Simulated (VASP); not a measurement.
Runs of VASP 6.6.1 on TiB. The structure is that of space group P6/mmm (No. 191), or close to it. The cells are those of the table. The cell was generated, and may not be a known phase.

| task | spin | cell | k mesh | gap on the mesh (eV) | pressure (GPa) |
| --- | --- | --- | --- | --- | --- |
| single point | collinear | a = 2.665, b = 2.665, c = 4.502 Å, angles 90.0, 90.0, 120.0°, 2 atoms | 6 × 6 × 4 | none | -0.5 |
| single point | off | a = 2.665, b = 2.665, c = 4.502 Å, angles 90.0, 90.0, 120.0°, 2 atoms | 6 × 6 × 6 | none | -0.3 |
| single point | off | a = 2.534, b = 2.534, c = 3.333 Å, angles 90.0, 90.0, 120.0°, 2 atoms | 6 × 6 × 6 | none | (a) |
| relaxation of cell and atoms | off | relaxed from a = 2.534, b = 2.534, c = 3.333 Å, angles 90.0, 90.0, 120.0°, 2 atoms | 6 × 6 × 6 | none | 0.0 |

Alike in all rows: level PBE; potentials or basis VASP PAW PBE potentials, release 64 (Ti_sv, B); cutoff (eV) 500; smearing gaussian 0.1 eV.

Problem. Estimate the missing entries.

Solution. (a) 104.6.

Caveats: all runs use coarse meshes; an odd number of electrons without spin polarisation forces a metal (at least some runs); a magnetic or distorted state may lie lower (at least some runs); a moment this small can come from the mesh or the smearing (at least some runs).

A gap of «none» marks levels without a gap at the run's occupations.

Wall time of the runs with 2 atoms in the input: PBE single point (3 runs), 6.8 to 19 s each; PBE cell relaxation, 57 s. They ran on one MPI rank of Intel Xeon (Emerald Rapids) or Intel Xeon 8481C. Launch command: `mpirun -np 1 vasp_std > vasp.out`. This isn't a like-for-like benchmark. The hosts were shared with other jobs.
